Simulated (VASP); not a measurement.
# ScSi2O3 (P-62m) in VASP: single point with PBE

Aim: the single point of ScSi2O3 with PBE.

All numbers are computed with VASP 6.6.1; they aren't measurements. Logs are shortened: lines on timing, memory, paths and dates and some standing lists are left out, and cuts for length are marked.

**1. The cell of the first run**

Symmetry: P-62m, No. 189, hexagonal system. The conventional cell has a = 5.747 Å, b = 5.747 Å, c = 2.794 Å, α = 90.00°, β = 90.00°, γ = 120.00°. Within 2.8 Å of Sc (site symmetry -62m) lie 3 O at 2.04 Å and 2 Sc at 2.79 Å. Si (site symmetry -6) has 3 O at 1.86 Å within 2.5 Å. Within 2.5 Å of O (site symmetry m2m) lie 2 Si at 1.86 Å and 1 Sc at 2.04 Å.

The cell was generated, and may not be a known phase.

**2. Single point, PBE, collinear spin, ferromagnetic start**

The input, INCAR:

```
SYSTEM = ScSi2O3
PREC = Accurate
ENCUT = 520
EDIFF = 1E-6
ISMEAR = 0
SIGMA = 0.1
LREAL = .False.
LASPH = .True.
NELM = 150
ALGO = Normal
ISIF = 2
LWAVE = .False.
LCHARG = .False.
ISPIN = 2
MAGMOM = 0 0 0 1 1 1
LORBIT = 11
LMAXMIX = 4
GGA = PE
NBANDS = 32
```

The input, KPOINTS:

```
regular mesh
0
Gamma
  6 6 6
  0 0 0
```

The input, POSCAR:

```
ScSi2O3
1.0
    5.7470844042      0.0000000000      0.0000000000
   -2.8735422021      4.9771210917      0.0000000000
    0.0000000000      0.0000000000      2.7937017987
Sc Si O
1 2 3
Direct
    0.0000000000      0.0000000000      0.5000000000
    0.3333333333      0.6666666667      0.5000000000
    0.6666666667      0.3333333333      0.5000000000
    0.3542186461      0.0000000000      0.5000000000
    0.0000000000      0.3542186461      0.5000000000
    0.6457813539      0.6457813539      0.5000000000
```

Potentials or basis: VASP PAW PBE potentials, release 64 (Sc_sv, Si, O).

Command:

```console
$ cat potpaw_PBE.64/Sc_sv/POTCAR potpaw_PBE.64/Si/POTCAR potpaw_PBE.64/O/POTCAR > POTCAR
$ mpirun -np 1 vasp_std > vasp.out
```

OUTCAR:

```text
SYSTEM = ScSi2O3
   PREC = Accurate
   ENCUT = 520
   EDIFF = 1E-6
   ISMEAR = 0
   LREAL = .False.
   LASPH = .True.
   NELM = 150
   ISIF = 2
   ISPIN = 2
   LORBIT = 11
   GGA = PE

 ion  position               nearest neighbor table
   1  0.000  0.000  0.500-   5 2.04   6 2.04   4 2.04
   2  0.333  0.667  0.500-   4 1.86   5 1.86   6 1.86
   3  0.667  0.333  0.500-   5 1.86   4 1.86   6 1.86
   4  0.354  0.000  0.500-   2 1.86   3 1.86   1 2.04
   5  0.000  0.354  0.500-   3 1.86   2 1.86   1 2.04
   6  0.646  0.646  0.500-   3 1.86   2 1.86   1 2.04

  LATTYP: Found a hexagonal cell.
 ALAT       =     5.7470844042
 C/A-ratio  =     0.4861076682

  Lattice vectors:

 A1 = (   5.7470844042,   0.0000000000,   0.0000000000)
 A2 = (  -2.8735422021,   4.9771210917,   0.0000000000)
 A3 = (   0.0000000000,   0.0000000000,   2.7937017987)

Analysis of symmetry for initial positions (statically):
=====================================================================
 Subroutine PRICEL returns:
 Original cell was already a primitive cell.

 Routine SETGRP: Setting up the symmetry group for a
 hexagonal supercell.

 Subroutine GETGRP returns: Found 12 space group operations
 (whereof 12 operations were pure point group operations)
 out of a pool of 24 trial point group operations.

The static configuration has the point symmetry D_3h.

Analysis of symmetry for dynamics (positions and initial velocities):
=====================================================================
 Subroutine PRICEL returns:
 Original cell was already a primitive cell.

 Routine SETGRP: Setting up the symmetry group for a
 hexagonal supercell.

 Subroutine GETGRP returns: Found 12 space group operations
 (whereof 12 operations were pure point group operations)
 out of a pool of 24 trial point group operations.

The dynamic configuration has the point symmetry D_3h.

Analysis of structural, dynamic, and magnetic symmetry:
=====================================================================
 Subroutine PRICEL returns:
 Original cell was already a primitive cell.

 Routine SETGRP: Setting up the symmetry group for a
 hexagonal supercell.

 Subroutine GETGRP returns: Found 12 space group operations
 (whereof 12 operations were pure point group operations)
 out of a pool of 24 trial point group operations.

The overall configuration has the point symmetry D_3h.

 Subroutine INISYM returns: Found 12 space group operations
 (whereof 12 operations are pure point group operations),
 and found     1 'primitive' translations

----------------------------------------------------------------------------------------

                                     Primitive cell

  volume of cell :      79.9109

  direct lattice vectors                    reciprocal lattice vectors
     5.747084404  0.000000000  0.000000000     0.174001273  0.100459682  0.000000000
    -2.873542202  4.977121092  0.000000000     0.000000000  0.200919363  0.000000000
     0.000000000  0.000000000  2.793701799     0.000000000  0.000000000  0.357948010

  length of vectors
     5.747084404  5.747084404  2.793701799     0.200919363  0.200919363  0.357948010

  position of ions in fractional coordinates (direct lattice)
     0.000000000  0.000000000  0.500000000
     0.333333333  0.666666667  0.500000000
     0.666666667  0.333333333  0.500000000
     0.354218646  0.000000000  0.500000000
     0.000000000  0.354218646  0.500000000
     0.645781354  0.645781354  0.500000000

  ion indices of the primitive-cell ions
   primitive index   ion index
                 1           1
                 2           2
                 3           3
                 4           4
                 5           5
                 6           6

----------------------------------------------------------------------------------------

 KPOINTS: regular mesh

Automatic generation of k-mesh.
 Grid dimensions read from file:
 generate k-points for:    6    6    6

 Generating k-lattice:

  Cartesian coordinates                     Fractional coordinates (reciprocal lattice)
     0.029000212  0.016743280  0.000000000     0.166666667  0.000000000  0.000000000
     0.000000000  0.033486561  0.000000000     0.000000000  0.166666667  0.000000000
     0.000000000  0.000000000  0.059658002     0.000000000  0.000000000  0.166666667

  Length of vectors
     0.033486561  0.033486561  0.059658002

  Shift w.r.t. Gamma in fractional coordinates (k-lattice)
     0.000000000  0.000000000  0.000000000

 Subroutine IBZKPT returns following result:
 ===========================================

 Found     28 irreducible k-points:

 Following reciprocal coordinates:
            Coordinates               Weight
  0.000000  0.000000  0.000000      1.000000
  0.166667  0.000000  0.000000      6.000000
  0.333333  0.000000  0.000000      6.000000
  0.500000  0.000000  0.000000      3.000000
  0.166667  0.166667  0.000000      6.000000
  0.333333  0.166667  0.000000     12.000000
[... 16 lines left out ...]
  0.166667  0.000000  0.500000      6.000000
  0.333333  0.000000  0.500000      6.000000
 [... further k-points ...]
   k-points           NKPTS =     28   k-points in BZ     NKDIM =     28   number of bands    NBANDS=     32
   number of dos      NEDOS =    301   number of ions     NIONS =      6
   total plane-waves  NPLWV =  55296
   dimension x,y,z NGX =    48 NGY =   48 NGZ =   24
   dimension x,y,z NGXF=    96 NGYF=   96 NGZF=   48
   ions per type =               1   2   3
   NGX,Y,Z   is equivalent  to a cutoff of  13.88, 13.88, 14.28 a.u.
   NGXF,Y,Z  is equivalent  to a cutoff of  27.77, 27.77, 28.56 a.u.
 SYSTEM =  ScSi2O3
   PREC   = accura    normal or accurate (medium, high low for compatibility)
   ISTART =      0    job   : 0-new  1-cont  2-samecut
   ICHARG =      2    charge: 1-file 2-atom 10-const
   ISPIN  =      2    spin polarized calculation?
   LNONCOLLINEAR =      F non collinear calculations
   LSORBIT =      F    spin-orbit coupling
   LASPH  =      T    aspherical Exc in radial PAW
   ENCUT  =  520.0 eV  38.22 Ry    6.18 a.u.  10.69 10.69  5.19*2*pi/ulx,y,z
   NELM   =    150;   NELMIN=  2; NELMDL= -5     # of ELM steps
   EDIFF  = 0.1E-05   stopping-criterion for ELM
   LREAL  =      F    real-space projection
   EDIFFG = 0.1E-04   stopping-criterion for IOM
   NSW    =      0    number of steps for IOM
   IBRION =     -1    ionic relax: 0-MD 1-quasi-New 2-CG
   NFREE  =      0    steps in history (QN), initial steepest desc. (CG)
   ISIF   =      2    stress and relaxation
   ISYM   =      2    0-nonsym 1-usesym 2-fastsym
   POTIM  = 0.5000    time-step for ionic-motion
   TEBEG  =    0.0;   TEEND  =   0.0 temperature during run
   PSTRESS=    0.0 pullay stress
   NELECT =      37.0000    total number of electrons
   NUPDOWN=      -1.0000    fix difference up-down
   EMIN   =  10.00;   EMAX   =-10.00  energy-range for DOS
   EFERMI =   0.00;   METHOD = LEGACY
   ISMEAR =     0;   SIGMA  =   0.10  broadening in eV -4-tet -1-fermi 0-gaus
   EFERMI_NEDOS =   21; number of points for ismear=-14 and -15
   IALGO  =     38    algorithm
   IMIX   =      4    mixing-type and parameters
     AMIX     =   0.40;   BMIX     =  1.00
     AMIX_MAG =   1.60;   BMIX_MAG =  1.00
  volume/ion in A,a.u.               =      13.32        89.88
  Fermi-wavevector in a.u.,A,eV,Ry     =   1.266505  2.393347 21.824209  1.604034
  Thomas-Fermi vector in A             =   2.399702
   LORBIT       =     11    0 simple, 1 ext, 2 COOP (PROOUT), +10 PAW based schemes
   GGA     = PE    functional components
   LHFCALC =     F    Hartree Fock is set to
   AEXX    =    0.0000 exact exchange contribution
   IVDW    =     0    specifies the selected vdW correction
   LEPSILON=     F    determine dielectric tensor
   LRPA    =     F    only Hartree local field effects (RPA)
 spin polarized calculation
 Gauss-broadening in eV      SIGMA  =   0.10
  energy-cutoff  :      520.00
  volume of cell :       79.91
 maximum number of plane-waves:      2182
 NGX is ok and might be reduce to    48

 number of electron      36.9999995 magnetization       0.0006904

 number of electron      36.9999995 magnetization      -0.0000454

 Free energy of the ion-electron system (eV)
  ---------------------------------------------------
  ext. energy  EPLUGINS =         0.00000000
  ---------------------------------------------------
  free energy    TOTEN  =       -40.39372169 eV

  energy without entropy =      -40.39039541  energy(sigma->0) =      -40.39205855

 E-fermi :   6.5427     XC(G=0): -10.3120

 val. band max:        6.5422781668   @ k =   0.1667   0.0000   0.5000
 cond. band min:       6.5728213201   @ k =   0.0000   0.0000   0.0000
 fundamental gap:      0.0305431533
 Fermi energy:         6.5426836978

 spin component 1

 k-point     1 :       0.0000    0.0000    0.0000
  band No.  band energies     occupation
      1     -43.3707      1.00000
      2     -22.2996      1.00000
      3     -22.2996      1.00000
      4     -21.4424      1.00000
      5     -14.8358      1.00000
      6     -13.9090      1.00000
[... 22 lines left out ...]
     29      13.8440      0.00000
     30      14.9467      0.00000

 k-point     2 :       0.1667    0.0000    0.0000
  band No.  band energies     occupation
      1     -43.3706      1.00000
      2     -22.3014      1.00000
      3     -22.3001      1.00000
      4     -21.4424      1.00000
      5     -14.7666      1.00000
      6     -13.9567      1.00000
[... 718 lines left out ...]
 k-point    24 :       0.3333    0.0000    0.5000
  band No.  band energies     occupation
      1     -43.2535      1.00000
      2     -22.2709      1.00000
      3     -22.1935      1.00000
      4     -22.1908      1.00000
      5     -14.0342      1.00000
      6     -13.6436      1.00000
[... 22 lines left out ...]
     29      12.8675      0.00000
     30      13.4808      0.00000

 [... further k-points ...]

 spin component 2

 k-point     1 :       0.0000    0.0000    0.0000
  band No.  band energies     occupation
      1     -43.3707      1.00000
      2     -22.2996      1.00000
      3     -22.2996      1.00000
      4     -21.4425      1.00000
      5     -14.8358      1.00000
      6     -13.9090      1.00000
[... 22 lines left out ...]
     29      13.8440      0.00000
     30      14.9466      0.00000

 k-point     2 :       0.1667    0.0000    0.0000
  band No.  band energies     occupation
      1     -43.3707      1.00000
      2     -22.3014      1.00000
      3     -22.3001      1.00000
      4     -21.4425      1.00000
      5     -14.7666      1.00000
      6     -13.9567      1.00000
[... 718 lines left out ...]
 k-point    24 :       0.3333    0.0000    0.5000
  band No.  band energies     occupation
      1     -43.2535      1.00000
      2     -22.2709      1.00000
      3     -22.1935      1.00000
      4     -22.1908      1.00000
      5     -14.0341      1.00000
      6     -13.6436      1.00000
[... 22 lines left out ...]
     29      12.8674      0.00000
     30      13.4807      0.00000

 [... further k-points ...]

 [bands above 30 left out]

------------------------ aborting loop because EDIFF is reached ----------------------------------------

  FORCE on cell =-STRESS in cart. coord.  units (eV):
  Direction    XX          YY          ZZ          XY          YZ          ZX
  --------------------------------------------------------------------------------------
  -------------------------------------------------------------------------------------
  Total        0.4154961      0.4154961      0.1496274     -0.0000000      0.0000000      0.0000000
  in kB        8.3305118      8.3305118      2.9999626     -0.0000000      0.0000000      0.0000000
  external PRESSURE =       6.5536621 kB  Pullay stress =       0.0000000 kB

 VOLUME and BASIS-vectors are now :
 -----------------------------------------------------------------------------
  energy-cutoff  :      520.00
  volume of cell :       79.91
      direct lattice vectors                 reciprocal lattice vectors
     5.747084404  0.000000000  0.000000000     0.174001273  0.100459682  0.000000000
    -2.873542202  4.977121092  0.000000000     0.000000000  0.200919363  0.000000000
     0.000000000  0.000000000  2.793701799     0.000000000  0.000000000  0.357948010

 POSITION                                       TOTAL-FORCE (eV/Angst)
 -----------------------------------------------------------------------------------
      0.00000      0.00000      1.39685         0.000000     -0.000000      0.000000
     -0.00000      3.31808      1.39685         0.000000     -0.000000      0.000000
      2.87354      1.65904      1.39685         0.000000     -0.000000      0.000000
      2.03572      0.00000      1.39685         0.057804     -0.000000      0.000000
     -1.01786      1.76299      1.39685        -0.028902      0.050060      0.000000
      1.85568      3.21413      1.39685        -0.028902     -0.050060      0.000000
 -----------------------------------------------------------------------------------
    total drift:                               -0.000001     -0.000002      0.000000

  FREE ENERGIE OF THE ION-ELECTRON SYSTEM (eV)
  ---------------------------------------------------
  free  energy   TOTEN  =       -40.3937216877 eV

  energy  without entropy=      -40.3903954076  energy(sigma->0) =      -40.39205855

 total charge

# of ion       s       p       d       tot
------------------------------------------
    1        2.276   6.166   1.266   9.708
    2        0.746   0.698   0.000   1.444
    3        0.746   0.698   0.000   1.444
    4        1.579   3.494   0.000   5.073
    5        1.579   3.494   0.000   5.073
    6        1.579   3.494   0.000   5.073
--------------------------------------------------
tot          8.504  18.045   1.266  27.815

 magnetization (x)

# of ion       s       p       d       tot
------------------------------------------
    1       -0.000  -0.000  -0.000  -0.000
    2       -0.000  -0.000   0.000  -0.000
    3       -0.000  -0.000   0.000  -0.000
    4        0.000   0.000   0.000   0.000
    5        0.000   0.000   0.000   0.000
    6        0.000   0.000   0.000   0.000
--------------------------------------------------
tot          0.000   0.000  -0.000   0.000
```

Wall time 2.1 min (1 thread of Intel Xeon 8481C, shared host); peak memory 0.33 GiB.

What came out:

| Item | Value |
| --- | --- |
| Free energy | -40.3937 eV |
| Pressure | 0.7 GPa |
| Largest force | 0.058 eV/Å |
| Net moment | 0.00 μB per cell |
| Valence electrons inside the program's atomic spheres | Sc 9.71; Si 1.44; O 5.07 |

Forces in eV/Å, atoms in the order of the input:
```
Sc   0.000  0.000  0.000
Si   0.000  0.000  0.000
Si   0.000  0.000  0.000
O    0.058  0.000  0.000
O   -0.029  0.050  0.000
O   -0.029 -0.050  0.000
```

Levels at points of the mesh, in eV from the Fermi level:
Spin up:
| k point | band 15 | band 16 | band 17 | band 18 | band 19 | band 20 | band 21 | band 22 |
| --- | --- | --- | --- | --- | --- | --- | --- | --- |
| (0.00, 0.00, 0.00) | -3.74 | -3.57 | -3.57 | -1.19 | 0.03 | 1.08 | 1.08 | 3.43 |
| (0.50, 0.00, 0.00) | -3.68 | -3.48 | -2.32 | -1.72 | -1.33 | 0.38 | 1.87 | 2.65 |
| (0.00, 0.00, 0.50) | -6.01 | -6.01 | -2.39 | -0.26 | 0.21 | 0.22 | 0.22 | 2.43 |
| (0.50, 0.00, 0.50) | -6.13 | -5.78 | -1.89 | -0.81 | 0.92 | 1.06 | 1.22 | 1.71 |
Spin down:
```csv
k point,band 16,band 17,band 18,band 19,band 20,band 21
"(0.00, 0.00, 0.00)",-3.57,-3.57,-1.19,0.03,1.08,1.08
"(0.50, 0.00, 0.00)",-3.48,-2.32,-1.72,-1.33,0.38,1.87
"(0.00, 0.00, 0.50)",-6.01,-2.39,-0.26,0.21,0.22,0.22
"(0.50, 0.00, 0.50)",-5.78,-1.89,-0.81,0.92,1.06,1.22
```

Caveat: the k points lie up to 0.37 Å⁻¹ apart.
